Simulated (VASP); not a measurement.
# Al30Si (a cell with a defect) in VASP: further runs

The runs below take Al30Si (a cell with a defect) through single point, with PBEsol.

Program: VASP 6.6.1. These are calculated values, not measurements. Logs are shortened: lines on timing, memory, paths and dates and some standing lists are left out, and cuts for length are marked.

### Step 1. The cell of the first run

The cell holds a defect, 31 atoms: a = 8.100 Å, b = 8.100 Å, c = 8.100 Å, α = 90.00°, β = 90.00°, γ = 90.00°.

### Step 2. Single point, PBEsol

Input file INCAR:

```
  PREC = Accurate
  ENCUT = 520
  EDIFF = 1E-6
  ISMEAR = 0
  SIGMA = 0.1
  LREAL = Auto
  LASPH = True
  NELM = 100
  ALGO = Normal
  ISIF = 2
  LWAVE = False
  LCHARG = True
  GGA = PS
  LELF = True
  LVHAR = True
  NBANDS = 68
```

Input file KPOINTS:

```
Automatic mesh
0
Gamma
  3 3 3
```

Input file POSCAR:

```
Al30Si
1.0
    8.1000000000      0.0000000000      0.0000000000
    0.0000000000      8.1000000000      0.0000000000
    0.0000000000      0.0000000000      8.1000000000
Al Si
30 1
Direct
    0.5013295062      0.0010777778      0.0010862963
    0.7493204938      0.2504987654      0.0014208642
    0.7495258025      0.0008760494      0.2495329630
    0.0007690123     -0.0006512346      0.0003993827
    0.2526970370      0.2504180247     -0.0001193827
    0.5016081481      0.4996760494      0.0010965432
    0.7504279012      0.7505449383      0.0003524691
    0.2529614815      0.0064706173      0.2523628395
    0.7497780247      0.4998869136      0.2491934568
    0.4984917284      0.0062255556      0.4981007407
    0.7507877778      0.2504303704      0.4978213580
    0.7504820988     -0.0005418519      0.7500413580
    0.0010850617      0.5015803704      0.0001075309
    0.2508744444      0.7502516049      0.0000653086
    0.0012501235      0.2502848148      0.2514758025
    0.2530493827      0.4940317284      0.2524711111
    0.5011483951      0.7502676543      0.2495748148
    0.0029398765      0.0018045679      0.4996685185
    0.4987218519      0.4943187654      0.4980522222
    0.7508650617      0.7503308642      0.4999387654
    0.2511982716      0.0017175309      0.7479422222
    0.4991792593      0.2502332099      0.7491769136
    0.7507033333      0.5014401235      0.7498232099
    0.0010719753      0.7503516049      0.2495053086
    0.0029143210      0.4990137037      0.4994601235
    0.2506434568      0.7504366667      0.4999682716
    0.0029414815      0.2504685185      0.7476711111
    0.2514860494      0.4990024691      0.7477049383
    0.5013076543      0.7504123457      0.7497908642
    0.0012906173      0.7503600000      0.7494488889
    0.5018014815      0.2502075309      0.2488400000
```

Potentials or basis: VASP PAW PBE potentials, release 64 (Al, Si).

Launch:

```
$ cat potpaw_PBE.64/Al/POTCAR potpaw_PBE.64/Si/POTCAR > POTCAR
$ mpirun -np 1 vasp_std > vasp.out
```

OUTCAR:

```text
PREC = Accurate
   ENCUT = 520
   EDIFF = 1E-6
   ISMEAR = 0
   LREAL = Auto
   LASPH = True
   NELM = 100
   ISIF = 2
   GGA = PS

 ion  position               nearest neighbor table
   1  0.501  0.001  0.001-   3 2.84  31 2.85   2 2.85   5 2.85  17 2.86   7 2.86   8 2.86  12 2.86
                            22 2.87  14 2.87  29 2.88  21 2.88
   2  0.749  0.250  0.001-  31 2.83   6 2.85   9 2.85   1 2.85   3 2.85  15 2.88  22 2.88  12 2.88
                            23 2.88   4 2.88  13 2.88  27 2.91
   3  0.750  0.001  0.250-   1 2.84  31 2.85   2 2.85  11 2.85  17 2.86   7 2.86  10 2.86   4 2.87
                            20 2.87  15 2.87  24 2.88  18 2.88
   4  0.001  0.999  0.000-  24 2.85   7 2.86  14 2.86  30 2.86   3 2.87  12 2.87  15 2.88   2 2.88
                            21 2.88   5 2.88  27 2.89   8 2.89
   5  0.253  0.250  1.000-  16 2.84   8 2.84  22 2.85   1 2.85  31 2.85   6 2.85  21 2.87  28 2.87
                            27 2.88  13 2.88   4 2.88  15 2.88
   6  0.502  0.500  0.001-   9 2.84   2 2.85  31 2.85   5 2.85  17 2.86   7 2.86  16 2.86  23 2.87
                            14 2.87  22 2.87  29 2.88  28 2.88
   7  0.750  0.751  0.000-  17 2.86   4 2.86  12 2.86   9 2.86   3 2.86  13 2.86   1 2.86  23 2.86
                            29 2.86   6 2.86  24 2.86  30 2.87
   8  0.253  0.006  0.252-  10 2.81  31 2.82  15 2.84   5 2.84  18 2.85   1 2.86  26 2.89   4 2.89
                            17 2.89  24 2.91  14 2.91
   9  0.750  0.500  0.249-   6 2.84   2 2.85  31 2.85  11 2.85  17 2.86   7 2.86  19 2.86  13 2.87
[... 31 lines left out ...]
  25  0.003  0.499  0.499-  15 2.84  27 2.85  28 2.85  16 2.85  26 2.86  11 2.87  24 2.87  30 2.87
                            23 2.88  20 2.88   9 2.88
  26  0.251  0.750  0.500-  30 2.86  18 2.86  25 2.86  28 2.86  21 2.86  24 2.86  29 2.87  17 2.87
                            10 2.89   8 2.89  16 2.89  19 2.89
  27  0.003  0.250  0.748-  18 2.84  25 2.85  21 2.85  28 2.85   5 2.88  11 2.88  23 2.88  12 2.88
                            13 2.88   4 2.89   2 2.91
  28  0.251  0.499  0.748-  22 2.84  25 2.85  19 2.85  27 2.85  26 2.86   5 2.87  29 2.87  30 2.87
                            13 2.88   6 2.88  14 2.88
  29  0.501  0.750  0.750-  12 2.85  23 2.85  20 2.86   7 2.86  26 2.87  14 2.87  28 2.87  21 2.87
                             1 2.88   6 2.88  10 2.91  19 2.91
  30  0.001  0.750  0.749-  26 2.86  13 2.86  23 2.86  12 2.86  20 2.86   4 2.86  14 2.86  18 2.87
                            21 2.87  25 2.87  28 2.87   7 2.87
  31  0.502  0.250  0.249-  16 2.82   8 2.82  10 2.83  19 2.83   2 2.83   1 2.85   3 2.85   6 2.85
                             9 2.85  11 2.85   5 2.85

  LATTYP: Found a simple cubic cell.
 ALAT       =     8.1000000000

  Lattice vectors:

 A1 = (   8.1000000000,   0.0000000000,   0.0000000000)
 A2 = (   0.0000000000,   8.1000000000,   0.0000000000)
 A3 = (   0.0000000000,   0.0000000000,   8.1000000000)

Analysis of symmetry for initial positions (statically):
=====================================================================
 Subroutine PRICEL returns:
 Original cell was already a primitive cell.

 Routine SETGRP: Setting up the symmetry group for a
 simple cubic supercell.

 Subroutine GETGRP returns: Found  1 space group operations
 (whereof  1 operations were pure point group operations)
 out of a pool of 48 trial point group operations.

The static configuration has the point symmetry C_1 .

Analysis of symmetry for dynamics (positions and initial velocities):
=====================================================================
 Subroutine PRICEL returns:
 Original cell was already a primitive cell.

 Routine SETGRP: Setting up the symmetry group for a
 simple cubic supercell.

 Subroutine GETGRP returns: Found  1 space group operations
 (whereof  1 operations were pure point group operations)
 out of a pool of 48 trial point group operations.

The dynamic configuration has the point symmetry C_1 .

 Subroutine INISYM returns: Found  1 space group operations
 (whereof  1 operations are pure point group operations),
 and found     1 'primitive' translations

----------------------------------------------------------------------------------------

                                     Primitive cell

  volume of cell :     531.4410

  direct lattice vectors                    reciprocal lattice vectors
     8.100000000  0.000000000  0.000000000     0.123456790  0.000000000  0.000000000
     0.000000000  8.100000000  0.000000000     0.000000000  0.123456790  0.000000000
     0.000000000  0.000000000  8.100000000     0.000000000  0.000000000  0.123456790

  length of vectors
     8.100000000  8.100000000  8.100000000     0.123456790  0.123456790  0.123456790

  position of ions in fractional coordinates (direct lattice)
[... 82 lines left out ...]
     0.041152263  0.041152263  0.041152263

  Shift w.r.t. Gamma in fractional coordinates (k-lattice)
     0.000000000  0.000000000  0.000000000

 Subroutine IBZKPT returns following result:
 ===========================================

 Found     14 irreducible k-points:

 Following reciprocal coordinates:
            Coordinates               Weight
  0.000000  0.000000  0.000000      1.000000
  0.333333  0.000000  0.000000      2.000000
  0.000000  0.333333  0.000000      2.000000
  0.000000  0.000000  0.333333      2.000000
  0.333333  0.333333  0.000000      2.000000
  0.000000  0.333333  0.333333      2.000000
  0.333333  0.000000  0.333333      2.000000
 -0.333333  0.333333  0.000000      2.000000
 -0.333333  0.000000  0.333333      2.000000
  0.000000 -0.333333  0.333333      2.000000
  0.333333  0.333333  0.333333      2.000000
 -0.333333  0.333333  0.333333      2.000000
 -0.333333 -0.333333  0.333333      2.000000
  0.333333 -0.333333  0.333333      2.000000
   k-points           NKPTS =     14   k-points in BZ     NKDIM =     14   number of bands    NBANDS=     68
   number of dos      NEDOS =    301   number of ions     NIONS =     31
   total plane-waves  NPLWV = 216000
   dimension x,y,z NGX =    60 NGY =   60 NGZ =   60
   dimension x,y,z NGXF=   120 NGYF=  120 NGZF=  120
   ions per type =              30   1
   NGX,Y,Z   is equivalent  to a cutoff of  12.31, 12.31, 12.31 a.u.
   NGXF,Y,Z  is equivalent  to a cutoff of  24.63, 24.63, 24.63 a.u.
 SYSTEM =  unknown system
   PREC   = accura    normal or accurate (medium, high low for compatibility)
   ISTART =      0    job   : 0-new  1-cont  2-samecut
   ICHARG =      2    charge: 1-file 2-atom 10-const
   ISPIN  =      1    spin polarized calculation?
   LNONCOLLINEAR =      F non collinear calculations
   LSORBIT =      F    spin-orbit coupling
   LASPH  =      T    aspherical Exc in radial PAW
   ENCUT  =  520.0 eV  38.22 Ry    6.18 a.u.  15.06 15.06 15.06*2*pi/ulx,y,z
   NELM   =    100;   NELMIN=  2; NELMDL= -5     # of ELM steps
   EDIFF  = 0.1E-05   stopping-criterion for ELM
   LREAL  =      T    real-space projection
   EDIFFG = 0.1E-04   stopping-criterion for IOM
   NSW    =      0    number of steps for IOM
   IBRION =     -1    ionic relax: 0-MD 1-quasi-New 2-CG
   NFREE  =      0    steps in history (QN), initial steepest desc. (CG)
   ISIF   =      2    stress and relaxation
   ISYM   =      2    0-nonsym 1-usesym 2-fastsym
   POTIM  = 0.5000    time-step for ionic-motion
   TEBEG  =    0.0;   TEEND  =   0.0 temperature during run
   PSTRESS=    0.0 pullay stress
   NELECT =      94.0000    total number of electrons
   NUPDOWN=      -1.0000    fix difference up-down
   EMIN   =  10.00;   EMAX   =-10.00  energy-range for DOS
   EFERMI =   0.00;   METHOD = LEGACY
   ISMEAR =     0;   SIGMA  =   0.10  broadening in eV -4-tet -1-fermi 0-gaus
   EFERMI_NEDOS =   21; number of points for ismear=-14 and -15
   IALGO  =     38    algorithm
   IMIX   =      4    mixing-type and parameters
     AMIX     =   0.40;   BMIX     =  1.00
     AMIX_MAG =   1.60;   BMIX_MAG =  1.00
  volume/ion in A,a.u.               =      17.14       115.69
  Fermi-wavevector in a.u.,A,eV,Ry     =   0.918965  1.736593 11.490081  0.844497
  Thomas-Fermi vector in A             =   2.044106
   LORBIT       =      0    0 simple, 1 ext, 2 COOP (PROOUT), +10 PAW based schemes
   GGA     = PS    functional components
   LHFCALC =     F    Hartree Fock is set to
   AEXX    =    0.0000 exact exchange contribution
   IVDW    =     0    specifies the selected vdW correction
   LEPSILON=     F    determine dielectric tensor
   LRPA    =     F    only Hartree local field effects (RPA)
 non-spin polarized calculation
 Gauss-broadening in eV      SIGMA  =   0.10
  energy-cutoff  :      520.00
  volume of cell :      531.44
 maximum number of plane-waves:     14358
   NGX = 31   NGY = 31   NGZ = 31

 number of electron      94.0000000 magnetization

 Free energy of the ion-electron system (eV)
  ---------------------------------------------------
  ext. energy  EPLUGINS =         0.00000000
  ---------------------------------------------------
  free energy    TOTEN  =      -127.92301930 eV

  energy without entropy =     -127.88293403  energy(sigma->0) =     -127.90297666

 E-fermi :   7.4679     XC(G=0): -10.1054

 val. band max:        7.4163824171   @ k =  -0.3333  -0.3333   0.3333
 cond. band min:       7.4938756314   @ k =  -0.3333   0.0000   0.3333
 fundamental gap:      0.0774932143
 Fermi energy:         7.4678694167

 k-point     1 :       0.0000    0.0000    0.0000
  band No.  band energies     occupation
      1      -3.5312      2.00000
      2      -1.8493      2.00000
      3      -1.2766      2.00000
      4      -1.2267      2.00000
      5      -1.2152      2.00000
      6      -1.1815      2.00000
[... 857 lines left out ...]
     58       9.3048      0.00000
     59       9.4615      0.00000
 [bands above 59 left out]

------------------------ aborting loop because EDIFF is reached ----------------------------------------

  FORCE on cell =-STRESS in cart. coord.  units (eV):
  Direction    XX          YY          ZZ          XY          YZ          ZX
  --------------------------------------------------------------------------------------
  -------------------------------------------------------------------------------------
  Total       -9.4259345    -10.6114133     -9.4551241      0.0024990      0.0002569      0.1452889
  in kB      -28.4171123    -31.9910693    -28.5051125      0.0075340      0.0007744      0.4380139
  external PRESSURE =     -29.6377647 kB  Pullay stress =       0.0000000 kB

 VOLUME and BASIS-vectors are now :
 -----------------------------------------------------------------------------
  energy-cutoff  :      520.00
  volume of cell :      531.44
      direct lattice vectors                 reciprocal lattice vectors
     8.100000000  0.000000000  0.000000000     0.123456790  0.000000000  0.000000000
     0.000000000  8.100000000  0.000000000     0.000000000  0.123456790  0.000000000
     0.000000000  0.000000000  8.100000000     0.000000000  0.000000000  0.123456790

 POSITION                                       TOTAL-FORCE (eV/Angst)
 -----------------------------------------------------------------------------------
      4.06077      0.00873      0.00880         0.004889     -0.003434      0.004853
      6.06950      2.02904      0.01151        -0.008000     -0.002610      0.010280
      6.07116      0.00710      2.02122        -0.001491      0.002755     -0.008371
      0.00623      8.09472      0.00323         0.003839     -0.005580      0.003016
      2.04685      2.02839      8.09903         0.003400     -0.001359      0.002998
      4.06303      4.04738      0.00888         0.000206      0.001987     -0.000574
[... 23 lines left out ...]
      0.01045      6.07792      6.07054         0.004819      0.002963     -0.000093
      4.06459      2.02668      2.01560        -0.001911      0.000062      0.003026
 -----------------------------------------------------------------------------------
    total drift:                                0.084250      0.043729     -0.019445

  FREE ENERGIE OF THE ION-ELECTRON SYSTEM (eV)
  ---------------------------------------------------
  free  energy   TOTEN  =      -127.9230193030 eV

  energy  without entropy=     -127.8829340256  energy(sigma->0) =     -127.90297666
```

Wall time 12 min (1 thread of AMD EPYC 7R13 (Zen 3), shared host); peak memory 0.61 GiB.

Results:

```yaml
Free_energy: -127.9230 eV
Pressure: -3.0 GPa
Largest_force: 0.013 eV/Å
Band_gap_on_the_k_mesh: zero (bands 47 and 48 overlap by 0.31 eV)
```

Forces on the atoms (eV/Å):
```
Al   0.005 -0.003  0.005
Al  -0.008 -0.003  0.010
Al  -0.001  0.003 -0.008
Al   0.004 -0.006  0.003
Al   0.003 -0.001  0.003
Al   0.000  0.002 -0.001
Al  -0.004  0.000  0.006
Al  -0.007  0.007  0.000
Al  -0.004 -0.002 -0.004
Al  -0.003  0.008 -0.004
Al  -0.005 -0.003 -0.002
Al   0.002 -0.008 -0.001
Al  -0.003 -0.001  0.007
Al   0.004  0.005 -0.003
Al   0.005  0.002  0.008
Al  -0.007 -0.006 -0.002
Al   0.007  0.001 -0.005
Al   0.002  0.003 -0.004
Al  -0.004 -0.006 -0.006
Al   0.005  0.005  0.001
Al  -0.002  0.001 -0.005
Al  -0.007  0.006  0.002
Al  -0.007  0.004  0.005
Al  -0.004  0.002 -0.007
Al   0.008 -0.004  0.000
Al   0.008 -0.001  0.000
Al   0.006 -0.002 -0.003
Al  -0.004 -0.005 -0.004
Al   0.008 -0.001  0.007
Al   0.005  0.003  0.000
Si  -0.002  0.000  0.003
```

Stress tensor (GPa, compression positive):
```
-2.84  0.00  0.04
 0.00 -3.20  0.00
 0.04  0.00 -2.85
```

Levels at points of the mesh, in eV from the Fermi level:
```tsv
k point	band 43	band 44	band 45	band 46	band 47	band 48	band 49	band 50	band 51	band 52
(0.00, 0.00, 0.00)	-0.39	-0.34	-0.33	0.26	0.34	0.38	0.41	0.44	0.46	0.49
```

Caveat: the PAW data sets were made with another functional, which shifts forces and pressure a little.

(Part 1 of 2 ends here.)

The gap in the log of VASP goes by the Fermi energy; the results here count the filled bands.